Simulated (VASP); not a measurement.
Si3Te:

```
Si Te
1.0
     4.46180    0.00000    0.00000
    -2.23090    3.86403    0.00000
     0.00000    0.00000    4.70897
Si Te
3 1
Cartesian
  0.0000 0.0000 2.3545
  0.0000 2.5760 0.0000
  2.2309 1.2880 0.0000
  0.0000 0.0000 0.0000
```

```yaml
Program: VASP 6.6.1
Task: relaxation of cell and atoms
Functional: PBE
Potentials_or_basis: VASP PAW PBE potentials, release 64 (Si, Te)
Cutoff: 500 eV
k_mesh: 6 × 6 × 4
Occupations: gaussian, width 0.1 eV
Spin: no spin polarisation
```

At the start: pressure 27.4 GPa; volume 20.30 Å³/atom.

**Question.** How do energy, volume and symmetry change on relaxing?

**Answer.** Over 6 steps the energy falls by 459.4 meV/atom and the volume is 27.24 Å³/atom (+34.2 %); space group P6/mmm (No. 191, to 0.1 Å) before and after.

Step by step:
```tsv
step	energy change (eV)	largest force (eV/Å)	pressure (GPa)	volume (Å³)
1	0.0000	0.0000	27.43	81.19
2	-1.5586	0.0000	-3.50	129.25
3	-1.8339	0.0000	-0.03	109.54
4	-1.8336	0.0000	0.22	108.92
5	-1.8372	0.0000	0.16	108.95
6	-1.8376	0.0000	0.16	108.97
```

Final structure:
```
Si Te
1.0
     4.94263    0.00000    0.00000
    -2.47132    4.28044    0.00000
     0.00000    0.00000    5.15047
Si Te
3 1
Direct
  0.00000 0.00000 0.50000
  0.33333 0.66667 0.00000
  0.66667 0.33333 0.00000
  0.00000 0.00000 0.00000
```

Caveat: the volume moved by over 15 % at a fixed basis, so the end points are rough.

Time and hardware: the PBE cell relaxation behind this (4 atoms in its input) took 2.5 min (wall time) on one MPI rank of Intel Xeon 8481C. The command was `mpirun -np 1 vasp_std > vasp.out`. The host was shared with other jobs, which can slow a run.
